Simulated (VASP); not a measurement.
# PC3 (Pm-3m) in VASP: further runs, part 2 of 2

VASP 6.6.1. The steps go on from the part before.

## 4. Single point, PBE

INCAR

```
SYSTEM = PC3
PREC = Accurate ; ENCUT = 600
EDIFF = 1E-6 ; ISMEAR = 0
SIGMA = 0.1 ; LREAL = .False.
LASPH = .True. ; NELM = 120
ALGO = Normal ; ISIF = 2
LWAVE = .False. ; LCHARG = .False.
GGA = PE ; NBANDS = 16
GGA_COMPAT = .False.
```

KPOINTS

```
Automatic mesh
0
Gamma
  6 6 6
  0 0 0
```

POSCAR

```
PC3
1.0
    3.2646475831      0.0000000000      0.0000000000
    0.0000000000      3.2646475831      0.0000000000
    0.0000000000      0.0000000000      3.2646475831
P C
1 3
Direct
    0.0000000000      0.0000000000      0.0000000000
    0.0000000000      0.5000000000      0.5000000000
    0.5000000000      0.0000000000      0.5000000000
    0.5000000000      0.5000000000      0.0000000000
```

Potentials or basis: VASP PAW PBE potentials, release 64 (P, C).

Started as:

```console
cat potpaw_PBE.64/P/POTCAR potpaw_PBE.64/C/POTCAR > POTCAR
mpirun -np 1 vasp_std > vasp.out
```

OUTCAR:

```text
SYSTEM = PC3
   PREC = Accurate
   ENCUT = 600
   EDIFF = 1E-6
   ISMEAR = 0
   LREAL = .False.
   LASPH = .True.
   NELM = 120
   ISIF = 2
   GGA = PE

 ion  position               nearest neighbor table
   1  0.000  0.000  0.000-   2 2.31   3 2.31   4 2.31   2 2.31   3 2.31   2 2.31   4 2.31   2 2.31
                             3 2.31   4 2.31   3 2.31   4 2.31
   2  0.000  0.500  0.500-   1 2.31   1 2.31   1 2.31   1 2.31
   3  0.500  0.000  0.500-   1 2.31   1 2.31   1 2.31   1 2.31
   4  0.500  0.500  0.000-   1 2.31   1 2.31   1 2.31   1 2.31

  LATTYP: Found a simple cubic cell.
 ALAT       =     3.2646475831

  Lattice vectors:

 A1 = (   3.2646475831,   0.0000000000,   0.0000000000)
 A2 = (   0.0000000000,   3.2646475831,   0.0000000000)
 A3 = (   0.0000000000,   0.0000000000,   3.2646475831)

Analysis of symmetry for initial positions (statically):
=====================================================================
 Subroutine PRICEL returns:
 Original cell was already a primitive cell.

 Routine SETGRP: Setting up the symmetry group for a
 simple cubic supercell.

 Subroutine GETGRP returns: Found 48 space group operations
 (whereof 48 operations were pure point group operations)
 out of a pool of 48 trial point group operations.

The static configuration has the point symmetry O_h .

Analysis of symmetry for dynamics (positions and initial velocities):
=====================================================================
 Subroutine PRICEL returns:
 Original cell was already a primitive cell.

 Routine SETGRP: Setting up the symmetry group for a
 simple cubic supercell.

 Subroutine GETGRP returns: Found 48 space group operations
 (whereof 48 operations were pure point group operations)
 out of a pool of 48 trial point group operations.

The dynamic configuration has the point symmetry O_h .

 Subroutine INISYM returns: Found 48 space group operations
 (whereof 48 operations are pure point group operations),
 and found     1 'primitive' translations

----------------------------------------------------------------------------------------

                                     Primitive cell

  volume of cell :      34.7944

  direct lattice vectors                    reciprocal lattice vectors
     3.264647583  0.000000000  0.000000000     0.306311776  0.000000000  0.000000000
     0.000000000  3.264647583  0.000000000     0.000000000  0.306311776  0.000000000
     0.000000000  0.000000000  3.264647583     0.000000000  0.000000000  0.306311776

  length of vectors
     3.264647583  3.264647583  3.264647583     0.306311776  0.306311776  0.306311776

  position of ions in fractional coordinates (direct lattice)
     0.000000000  0.000000000  0.000000000
     0.000000000  0.500000000  0.500000000
     0.500000000  0.000000000  0.500000000
     0.500000000  0.500000000  0.000000000

  ion indices of the primitive-cell ions
   primitive index   ion index
                 1           1
                 2           2
                 3           3
                 4           4

----------------------------------------------------------------------------------------

 KPOINTS: Automatic mesh

Automatic generation of k-mesh.
[... 22 lines left out ...]
            Coordinates               Weight
  0.000000  0.000000  0.000000      1.000000
  0.166667  0.000000  0.000000      6.000000
  0.333333  0.000000  0.000000      6.000000
  0.500000  0.000000  0.000000      3.000000
  0.166667  0.166667  0.000000     12.000000
  0.333333  0.166667  0.000000     24.000000
[... 12 lines left out ...]
  0.500000  0.500000  0.333333      6.000000
  0.500000  0.500000  0.500000      1.000000
   k-points           NKPTS =     20   k-points in BZ     NKDIM =     20   number of bands    NBANDS=     16
   number of dos      NEDOS =    301   number of ions     NIONS =      4
   total plane-waves  NPLWV =  21952
   dimension x,y,z NGX =    28 NGY =   28 NGZ =   28
   dimension x,y,z NGXF=    56 NGYF=   56 NGZF=   56
   ions per type =               1   3
   NGX,Y,Z   is equivalent  to a cutoff of  14.26, 14.26, 14.26 a.u.
   NGXF,Y,Z  is equivalent  to a cutoff of  28.52, 28.52, 28.52 a.u.
 SYSTEM =  PC3
   PREC   = accura    normal or accurate (medium, high low for compatibility)
   ISTART =      0    job   : 0-new  1-cont  2-samecut
   ICHARG =      2    charge: 1-file 2-atom 10-const
   ISPIN  =      1    spin polarized calculation?
   LNONCOLLINEAR =      F non collinear calculations
   LSORBIT =      F    spin-orbit coupling
   LASPH  =      T    aspherical Exc in radial PAW
   ENCUT  =  600.0 eV  44.10 Ry    6.64 a.u.   6.52  6.52  6.52*2*pi/ulx,y,z
   NELM   =    120;   NELMIN=  2; NELMDL= -5     # of ELM steps
   EDIFF  = 0.1E-05   stopping-criterion for ELM
   LREAL  =      F    real-space projection
   EDIFFG = 0.1E-04   stopping-criterion for IOM
   NSW    =      0    number of steps for IOM
   IBRION =     -1    ionic relax: 0-MD 1-quasi-New 2-CG
   NFREE  =      0    steps in history (QN), initial steepest desc. (CG)
   ISIF   =      2    stress and relaxation
   ISYM   =      2    0-nonsym 1-usesym 2-fastsym
   POTIM  = 0.5000    time-step for ionic-motion
   TEBEG  =    0.0;   TEEND  =   0.0 temperature during run
   PSTRESS=    0.0 pullay stress
   NELECT =      17.0000    total number of electrons
   NUPDOWN=      -1.0000    fix difference up-down
   EMIN   =  10.00;   EMAX   =-10.00  energy-range for DOS
   EFERMI =   0.00;   METHOD = LEGACY
   ISMEAR =     0;   SIGMA  =   0.10  broadening in eV -4-tet -1-fermi 0-gaus
   EFERMI_NEDOS =   21; number of points for ismear=-14 and -15
   IALGO  =     38    algorithm
   IMIX   =      4    mixing-type and parameters
     AMIX     =   0.40;   BMIX     =  1.00
     AMIX_MAG =   1.60;   BMIX_MAG =  1.00
  volume/ion in A,a.u.               =       8.70        58.70
  Fermi-wavevector in a.u.,A,eV,Ry     =   1.289401  2.436615 22.620450  1.662556
  Thomas-Fermi vector in A             =   2.421297
   LORBIT       =      0    0 simple, 1 ext, 2 COOP (PROOUT), +10 PAW based schemes
   GGA     = PE    functional components
   LHFCALC =     F    Hartree Fock is set to
   AEXX    =    0.0000 exact exchange contribution
   IVDW    =     0    specifies the selected vdW correction
   LEPSILON=     F    determine dielectric tensor
   LRPA    =     F    only Hartree local field effects (RPA)
 non-spin polarized calculation
 Gauss-broadening in eV      SIGMA  =   0.10
  energy-cutoff  :      600.00
  volume of cell :       34.79
 maximum number of plane-waves:      1189
 NGX is ok and might be reduce to    28

 number of electron      16.9999999 magnetization

 Free energy of the ion-electron system (eV)
  ---------------------------------------------------
  ext. energy  EPLUGINS =         0.00000000
  ---------------------------------------------------
  free energy    TOTEN  =       -19.07743939 eV

  energy without entropy =      -19.07001850  energy(sigma->0) =      -19.07372894

 E-fermi :   9.1064     XC(G=0): -12.4183

 val. band max:        9.0367261047   @ k =   0.1667   0.1667   0.1667
 cond. band min:       9.1855188687   @ k =   0.3333   0.3333   0.0000
 fundamental gap:      0.1487927641
 Fermi energy:         9.1064146392

 k-point     1 :       0.0000    0.0000    0.0000
  band No.  band energies     occupation
      1      -9.3249      2.00000
      2       2.0956      2.00000
      3       2.0956      2.00000
      4       2.1876      2.00000
      5       2.1876      2.00000
      6       2.1876      2.00000
[... 357 lines left out ...]
      3      -0.9953      2.00000
      4      -0.6406      2.00000
      5       0.0626      2.00000
      6       0.0626      2.00000
[... 8 lines left out ...]
     15      17.4168      0.00000
     16      17.4168      0.00000

------------------------ aborting loop because EDIFF is reached ----------------------------------------

  FORCE on cell =-STRESS in cart. coord.  units (eV):
  Direction    XX          YY          ZZ          XY          YZ          ZX
  --------------------------------------------------------------------------------------
  -------------------------------------------------------------------------------------
  Total       -0.1019987     -0.1019987     -0.1019987      0.0000000      0.0000000      0.0000000
  in kB       -4.6967365     -4.6967365     -4.6967365      0.0000000      0.0000000      0.0000000
  external PRESSURE =      -4.6967365 kB  Pullay stress =       0.0000000 kB

 VOLUME and BASIS-vectors are now :
 -----------------------------------------------------------------------------
  energy-cutoff  :      600.00
  volume of cell :       34.79
      direct lattice vectors                 reciprocal lattice vectors
     3.264647583  0.000000000  0.000000000     0.306311776  0.000000000  0.000000000
     0.000000000  3.264647583  0.000000000     0.000000000  0.306311776  0.000000000
     0.000000000  0.000000000  3.264647583     0.000000000  0.000000000  0.306311776

 POSITION                                       TOTAL-FORCE (eV/Angst)
 -----------------------------------------------------------------------------------
      0.00000      0.00000      0.00000         0.000000      0.000000      0.000000
      0.00000      1.63232      1.63232         0.000000      0.000000      0.000000
      1.63232      0.00000      1.63232         0.000000      0.000000      0.000000
      1.63232      1.63232      0.00000         0.000000      0.000000      0.000000
 -----------------------------------------------------------------------------------
    total drift:                                0.000000      0.000000      0.000000

  FREE ENERGIE OF THE ION-ELECTRON SYSTEM (eV)
  ---------------------------------------------------
  free  energy   TOTEN  =       -19.0774393892 eV

  energy  without entropy=      -19.0700185000  energy(sigma->0) =      -19.07372894
```

stdout:

```text
POSCAR found type information on POSCAR P C
 POSCAR found :  2 types and       4 ions
 scaLAPACK will be used
 LDA part: xc-table for (Slater+PW92), standard interpolation
 POSCAR, INCAR and KPOINTS ok, starting setup
 FFT: planning ... GRIDC
 FFT: planning ... GRID_SOFT
 FFT: planning ... GRID
 WAVECAR not read
 entering main loop
```

Wall time 9.1 s (1 thread of Intel Xeon 8481C, shared host); peak memory 0.15 GiB.

What came out:

- Free energy: -19.0774 eV
- Pressure: -0.5 GPa
- Band gap on the k mesh: zero (an odd number of electrons rules out a gap without spin polarisation)

Levels at points of the mesh, in eV from the Fermi level:
| k point | band 4 | band 5 | band 6 | band 7 | band 8 | band 9 | band 10 | band 11 | band 12 | band 13 |
| --- | --- | --- | --- | --- | --- | --- | --- | --- | --- | --- |
| (0.00, 0.00, 0.00) | -6.92 | -6.92 | -6.92 | -5.13 | 1.04 | 1.04 | 1.04 | 2.44 | 2.44 | 2.44 |
| (0.50, 0.00, 0.00) | -4.77 | -3.99 | -3.99 | -3.97 | -3.97 | -2.15 | -0.56 | 3.28 | 3.28 | 3.63 |
| (0.50, 0.50, 0.00) | -11.95 | -1.75 | -1.75 | -1.54 | -1.54 | -1.31 | -0.67 | -0.43 | -0.16 | 4.13 |
| (0.50, 0.50, 0.50) | -9.75 | -9.04 | -9.04 | -9.04 | -7.68 | 4.53 | 4.53 | 4.53 | 4.98 | 4.98 |

Caveat: an odd number of electrons without spin polarisation forces a metal; a magnetic or distorted state may lie lower.

## 5. Overview

| spin | cell | k mesh | gap on the mesh (eV) | pressure (GPa) |
| --- | --- | --- | --- | --- |
| collinear | a = 3.265 Å, 4 atoms | 6 × 6 × 6 | none | -0.5 |
| off | a = 3.258 Å, 4 atoms | 14 × 14 × 14 | none | -0.2 |
| off | a = 3.265 Å, 4 atoms | 6 × 6 × 6 | none | -0.5 |

Alike in all rows: task single point; level PBE; potentials or basis VASP PAW PBE potentials, release 64 (P, C); cutoff (eV) 600; smearing gaussian 0.1 eV.

Caveats: an odd number of electrons without spin polarisation forces a metal (at least some runs); a magnetic or distorted state may lie lower (at least some runs).

Absolute energies hang on the potentials; compare differences alone.

The gap in the log of VASP goes by the Fermi energy; the results here count the filled bands.